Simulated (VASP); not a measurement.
# GaBiSe3 (R-3) in VASP: single point with PBE

Aim: the single point of GaBiSe3 with PBE.

All numbers are computed with VASP 6.6.1; they aren't measurements. Logs are shortened: lines on timing, memory, paths and dates and some standing lists are left out, and cuts for length are marked.

## (1) The cell of the first run

The structure is trigonal, space group R-3 (No. 148). The conventional cell has a = 6.951 Å, b = 6.951 Å, c = 19.222 Å, α = 90.00°, β = 90.00°, γ = 120.00°. Ga (site symmetry 3) has 6 Se at 2.60 to 2.69 Å within 3.4 Å. Bi (site symmetry 3) has 6 Se at 2.88 to 3.09 Å and 1 Ga at 3.82 Å within 3.9 Å. Within 3.7 Å of Se (site symmetry 1) lie 2 Ga at 2.60 to 2.69 Å and 2 Bi at 2.88 to 3.09 Å and 3 Se at 3.44 to 3.62 Å.

## (2) Single point, PBE

The input, INCAR:

```
  PREC = Accurate
  ENCUT = 500
  EDIFF = 1E-6
  ISMEAR = 0
  SIGMA = 0.15
  LREAL = False
  LASPH = True
  NELM = 120
  ALGO = Normal
  ISIF = 2
  LWAVE = False
  LCHARG = False
  GGA = PE
  NBANDS = 57
  GGA_COMPAT = False
```

The input, KPOINTS:

```
regular mesh
0
Gamma
  2 2 2
```

The input, POSCAR:

```
GaBiSe3
1.0
    3.4755167038      2.0065905045      6.4073587273
   -3.4755167038      2.0065905045      6.4073587273
    0.0000000000     -4.0131810090      6.4073587273
Ga Bi Se
2 2 6
Direct
    0.8354916466      0.8354916466      0.8354916466
    0.1645083534      0.1645083534      0.1645083534
    0.6367087771      0.6367087771      0.6367087771
    0.3632912229      0.3632912229      0.3632912229
    0.9664280441      0.5636725013      0.2050846723
    0.2050846723      0.9664280441      0.5636725013
    0.5636725013      0.2050846723      0.9664280441
    0.0335719559      0.4363274987      0.7949153277
    0.7949153277      0.0335719559      0.4363274987
    0.4363274987      0.7949153277      0.0335719559
```

Potentials or basis: VASP PAW PBE potentials, release 64 (Ga_d, Bi_d, Se).

Started as:

```bash
$ cat potpaw_PBE.64/Ga_d/POTCAR potpaw_PBE.64/Bi_d/POTCAR potpaw_PBE.64/Se/POTCAR > POTCAR
$ mpirun -np 1 vasp_std > vasp.out
```

OUTCAR:

```text
PREC = Accurate
   ENCUT = 500
   EDIFF = 1E-6
   ISMEAR = 0
   LREAL = False
   LASPH = True
   NELM = 120
   ISIF = 2
   GGA = PE

 ion  position               nearest neighbor table
   1  0.835  0.835  0.835-   9 2.60  10 2.60   8 2.60   6 2.69   5 2.69   7 2.69
   2  0.165  0.165  0.165-   6 2.60   7 2.60   5 2.60   9 2.69   8 2.69  10 2.69
   3  0.637  0.637  0.637-   7 2.88   5 2.88   6 2.88   9 3.09  10 3.09   8 3.09
   4  0.363  0.363  0.363-  10 2.88   8 2.88   9 2.88   6 3.09   7 3.09   5 3.09
   5  0.966  0.564  0.205-   2 2.60   1 2.69   3 2.88   4 3.09
   6  0.205  0.966  0.564-   2 2.60   1 2.69   3 2.88   4 3.09
   7  0.564  0.205  0.966-   2 2.60   1 2.69   3 2.88   4 3.09
   8  0.034  0.436  0.795-   1 2.60   2 2.69   4 2.88   3 3.09
   9  0.795  0.034  0.436-   1 2.60   2 2.69   4 2.88   3 3.09
  10  0.436  0.795  0.034-   1 2.60   2 2.69   4 2.88   3 3.09

  LATTYP: Found a trigonal (rhomboedric) cell.
 ALAT       =     7.5604145172
 COS(alpha) =     0.5773532427

  Lattice vectors:

 A1 = (   3.4755167038,   2.0065905045,   6.4073587273)
 A2 = (  -3.4755167038,   2.0065905045,   6.4073587273)
 A3 = (   0.0000000000,  -4.0131810090,   6.4073587273)

Analysis of symmetry for initial positions (statically):
=====================================================================
 Subroutine PRICEL returns:
 Original cell was already a primitive cell.

 Routine SETGRP: Setting up the symmetry group for a
 trigonal (rhombohedral) supercell.

 Subroutine GETGRP returns: Found  6 space group operations
 (whereof  6 operations were pure point group operations)
 out of a pool of 12 trial point group operations.

The static configuration has the point symmetry S_6 .

Analysis of symmetry for dynamics (positions and initial velocities):
=====================================================================
 Subroutine PRICEL returns:
 Original cell was already a primitive cell.

 Routine SETGRP: Setting up the symmetry group for a
 trigonal (rhombohedral) supercell.

 Subroutine GETGRP returns: Found  6 space group operations
 (whereof  6 operations were pure point group operations)
 out of a pool of 12 trial point group operations.

The dynamic configuration has the point symmetry S_6 .

 Subroutine INISYM returns: Found  6 space group operations
 (whereof  6 operations are pure point group operations),
 and found     1 'primitive' translations

----------------------------------------------------------------------------------------

                                     Primitive cell

  volume of cell :     268.1072

  direct lattice vectors                    reciprocal lattice vectors
     3.475516704  2.006590505  6.407358727     0.143863501  0.083059631  0.052023517
    -3.475516704  2.006590505  6.407358727    -0.143863501  0.083059631  0.052023517
     0.000000000 -4.013181009  6.407358727     0.000000000 -0.166119262  0.052023517

  length of vectors
     7.560414517  7.560414517  7.560414517     0.174074856  0.174074856  0.174074856

  position of ions in fractional coordinates (direct lattice)
     0.835491647  0.835491647  0.835491647
     0.164508353  0.164508353  0.164508353
     0.636708777  0.636708777  0.636708777
     0.363291223  0.363291223  0.363291223
     0.966428044  0.563672501  0.205084672
     0.205084672  0.966428044  0.563672501
     0.563672501  0.205084672  0.966428044
     0.033571956  0.436327499  0.794915328
     0.794915328  0.033571956  0.436327499
     0.436327499  0.794915328  0.033571956

  ion indices of the primitive-cell ions
   primitive index   ion index
                 1           1
                 2           2
                 3           3
                 4           4
                 5           5
                 6           6
                 7           7
                 8           8
                 9           9
                10          10

----------------------------------------------------------------------------------------

 KPOINTS: regular mesh

Automatic generation of k-mesh.
 Grid dimensions read from file:
 generate k-points for:    2    2    2

 Generating k-lattice:

  Cartesian coordinates                     Fractional coordinates (reciprocal lattice)
     0.071931750  0.041529815  0.026011758     0.500000000 -0.000000000  0.000000000
    -0.071931750  0.041529815  0.026011758    -0.000000000  0.500000000  0.000000000
     0.000000000 -0.083059631  0.026011758     0.000000000  0.000000000  0.500000000

  Length of vectors
     0.087037428  0.087037428  0.087037428

  Shift w.r.t. Gamma in fractional coordinates (k-lattice)
     0.000000000  0.000000000  0.000000000

 Subroutine IBZKPT returns following result:
 ===========================================

 Found      4 irreducible k-points:

 Following reciprocal coordinates:
            Coordinates               Weight
  0.000000  0.000000  0.000000      1.000000
  0.500000 -0.000000  0.000000      3.000000
  0.500000  0.500000  0.000000      3.000000
  0.500000  0.500000  0.500000      1.000000
   k-points           NKPTS =      4   k-points in BZ     NKDIM =      4   number of bands    NBANDS=     57
   number of dos      NEDOS =    301   number of ions     NIONS =     10
   total plane-waves  NPLWV = 175616
   dimension x,y,z NGX =    56 NGY =   56 NGZ =   56
   dimension x,y,z NGXF=   112 NGYF=  112 NGZF=  112
   ions per type =               2   2   6
   NGX,Y,Z   is equivalent  to a cutoff of  12.31, 12.31, 12.31 a.u.
   NGXF,Y,Z  is equivalent  to a cutoff of  24.63, 24.63, 24.63 a.u.
 SYSTEM =  unknown system
   PREC   = accura    normal or accurate (medium, high low for compatibility)
   ISTART =      0    job   : 0-new  1-cont  2-samecut
   ICHARG =      2    charge: 1-file 2-atom 10-const
   ISPIN  =      1    spin polarized calculation?
   LNONCOLLINEAR =      F non collinear calculations
   LSORBIT =      F    spin-orbit coupling
   LASPH  =      T    aspherical Exc in radial PAW
   ENCUT  =  500.0 eV  36.75 Ry    6.06 a.u.  13.78 13.78 13.78*2*pi/ulx,y,z
   NELM   =    120;   NELMIN=  2; NELMDL= -5     # of ELM steps
   EDIFF  = 0.1E-05   stopping-criterion for ELM
   LREAL  =      F    real-space projection
   EDIFFG = 0.1E-04   stopping-criterion for IOM
   NSW    =      0    number of steps for IOM
   IBRION =     -1    ionic relax: 0-MD 1-quasi-New 2-CG
   NFREE  =      0    steps in history (QN), initial steepest desc. (CG)
   ISIF   =      2    stress and relaxation
   ISYM   =      2    0-nonsym 1-usesym 2-fastsym
   POTIM  = 0.5000    time-step for ionic-motion
   TEBEG  =    0.0;   TEEND  =   0.0 temperature during run
   PSTRESS=    0.0 pullay stress
   NELECT =      92.0000    total number of electrons
   NUPDOWN=      -1.0000    fix difference up-down
   EMIN   =  10.00;   EMAX   =-10.00  energy-range for DOS
   EFERMI =   0.00;   METHOD = LEGACY
   ISMEAR =     0;   SIGMA  =   0.15  broadening in eV -4-tet -1-fermi 0-gaus
   EFERMI_NEDOS =   21; number of points for ismear=-14 and -15
   IALGO  =     38    algorithm
   IMIX   =      4    mixing-type and parameters
     AMIX     =   0.40;   BMIX     =  1.00
     AMIX_MAG =   1.60;   BMIX_MAG =  1.00
  volume/ion in A,a.u.               =      26.81       180.93
  Fermi-wavevector in a.u.,A,eV,Ry     =   1.146132  2.165875 17.872865  1.313619
  Thomas-Fermi vector in A             =   2.282818
   LORBIT       =      0    0 simple, 1 ext, 2 COOP (PROOUT), +10 PAW based schemes
   GGA     = PE    functional components
   LHFCALC =     F    Hartree Fock is set to
   AEXX    =    0.0000 exact exchange contribution
   IVDW    =     0    specifies the selected vdW correction
   LEPSILON=     F    determine dielectric tensor
   LRPA    =     F    only Hartree local field effects (RPA)
 non-spin polarized calculation
 Gauss-broadening in eV      SIGMA  =   0.15
  energy-cutoff  :      500.00
  volume of cell :      268.11
 maximum number of plane-waves:      6839
 NGX is ok and might be reduce to    56

 number of electron      91.9999990 magnetization

 Free energy of the ion-electron system (eV)
  ---------------------------------------------------
  ext. energy  EPLUGINS =         0.00000000
  ---------------------------------------------------
  free energy    TOTEN  =       -37.98140854 eV

  energy without entropy =      -37.98139485  energy(sigma->0) =      -37.98140170

 E-fermi :   3.9509     XC(G=0):  -9.3341

 val. band max:        3.5444083262   @ k =   0.0000   0.0000   0.0000
 cond. band min:       4.3573887626   @ k =   0.5000   0.5000   0.5000
 fundamental gap:      0.8129804364
 Fermi energy:         3.9509021066

 k-point     1 :       0.0000    0.0000    0.0000
  band No.  band energies     occupation
      1     -19.2638      2.00000
      2     -19.2614      2.00000
      3     -19.2553      2.00000
      4     -19.2553      2.00000
      5     -19.2548      2.00000
      6     -19.2548      2.00000
[... 49 lines left out ...]
     56       9.1342      0.00000
     57       9.2142      0.00000

 k-point     2 :       0.5000   -0.0000    0.0000
  band No.  band energies     occupation
      1     -19.2654      2.00000
      2     -19.2644      2.00000
      3     -19.2565      2.00000
      4     -19.2557      2.00000
      5     -19.2506      2.00000
      6     -19.2498      2.00000
[... 49 lines left out ...]
     56       8.9922      0.00000
     57       9.1297      0.00000

 k-point     3 :       0.5000    0.5000    0.0000
  band No.  band energies     occupation
      1     -19.2651      2.00000
      2     -19.2647      2.00000
      3     -19.2564      2.00000
      4     -19.2558      2.00000
      5     -19.2507      2.00000
      6     -19.2498      2.00000
[... 49 lines left out ...]
     56       9.4217      0.00000
     57       9.8295      0.00000

 k-point     4 :       0.5000    0.5000    0.5000
  band No.  band energies     occupation
      1     -19.2633      2.00000
      2     -19.2618      2.00000
      3     -19.2551      2.00000
      4     -19.2551      2.00000
      5     -19.2549      2.00000
      6     -19.2549      2.00000
[... 49 lines left out ...]
     56       9.2868      0.00000
     57       9.2890      0.00000

------------------------ aborting loop because EDIFF is reached ----------------------------------------

  FORCE on cell =-STRESS in cart. coord.  units (eV):
  Direction    XX          YY          ZZ          XY          YZ          ZX
  --------------------------------------------------------------------------------------
  -------------------------------------------------------------------------------------
  Total        0.0098627      0.0098627      0.2445406     -0.0000004     -0.0000000      0.0000000
  in kB        0.0589382      0.0589382      1.4613464     -0.0000025     -0.0000000      0.0000000
  external PRESSURE =       0.5264076 kB  Pullay stress =       0.0000000 kB

 VOLUME and BASIS-vectors are now :
 -----------------------------------------------------------------------------
  energy-cutoff  :      500.00
  volume of cell :      268.11
      direct lattice vectors                 reciprocal lattice vectors
     3.475516704  2.006590505  6.407358727     0.143863501  0.083059631  0.052023517
    -3.475516704  2.006590505  6.407358727    -0.143863501  0.083059631  0.052023517
     0.000000000 -4.013181009  6.407358727     0.000000000 -0.166119262  0.052023517

 POSITION                                       TOTAL-FORCE (eV/Angst)
 -----------------------------------------------------------------------------------
      0.00000      0.00000     16.05988        -0.000000      0.000000      0.023602
      0.00000      0.00000      3.16219        -0.000000      0.000000     -0.023602
      0.00000      0.00000     12.23886        -0.000000      0.000000      0.005537
      0.00000      0.00000      6.98321        -0.000000      0.000000     -0.005537
      1.39978      2.24724     11.11795        -0.010587      0.043007     -0.021683
     -2.64606      0.08863     11.11795        -0.031951     -0.030672     -0.021683
      1.24628     -2.33587     11.11795         0.042539     -0.012335     -0.021683
     -1.39978     -2.24724      8.10412         0.010587     -0.043007      0.021683
      2.64606     -0.08863      8.10412         0.031951      0.030672      0.021683
     -1.24628      2.33587      8.10412        -0.042539      0.012335      0.021683
 -----------------------------------------------------------------------------------
    total drift:                               -0.000000     -0.000000      0.000000

  FREE ENERGIE OF THE ION-ELECTRON SYSTEM (eV)
  ---------------------------------------------------
  free  energy   TOTEN  =       -37.9814085382 eV

  energy  without entropy=      -37.9813948544  energy(sigma->0) =      -37.98140170
```

Run time: 1.9 min. Hardware: 1 thread of Intel Xeon 8481C, shared host; peak memory 0.44 GiB.

Results:

```yaml
Free_energy: -37.9814 eV
Pressure: 0.1 GPa
Largest_force: 0.049 eV/Å
Band_gap_on_the_k_mesh: 0.81 eV (least direct gap 1.06 eV)
```

Forces on the atoms (eV/Å):
```
Ga   0.000  0.000  0.024
Ga   0.000  0.000 -0.024
Bi   0.000  0.000  0.006
Bi   0.000  0.000 -0.006
Se  -0.011  0.043 -0.022
Se  -0.032 -0.031 -0.022
Se   0.043 -0.012 -0.022
Se   0.011 -0.043  0.022
Se   0.032  0.031  0.022
Se  -0.043  0.012  0.022
```

Levels at points of the mesh, in eV from the valence-band top:
```tsv
k point	band 42	band 43	band 44	band 45	band 46	band 47	band 48	band 49	band 50	band 51
(0.00, 0.00, 0.00)	-0.49	-0.49	-0.43	-0.43	0.00	1.06	2.30	2.30	2.48	2.79
(0.50, 0.00, 0.00)	-1.31	-0.84	-0.82	-0.23	-0.21	1.07	1.47	2.40	2.68	2.94
(0.50, 0.50, 0.00)	-0.98	-0.73	-0.56	-0.44	-0.21	1.39	1.82	2.15	2.36	2.66
(0.50, 0.50, 0.50)	-0.55	-0.53	-0.53	-0.46	-0.46	0.81	1.19	2.81	2.94	2.94
```

Caveat: the k points lie up to 0.55 Å⁻¹ apart; spin-orbit coupling is left out, which moves the levels of the heavy elements.
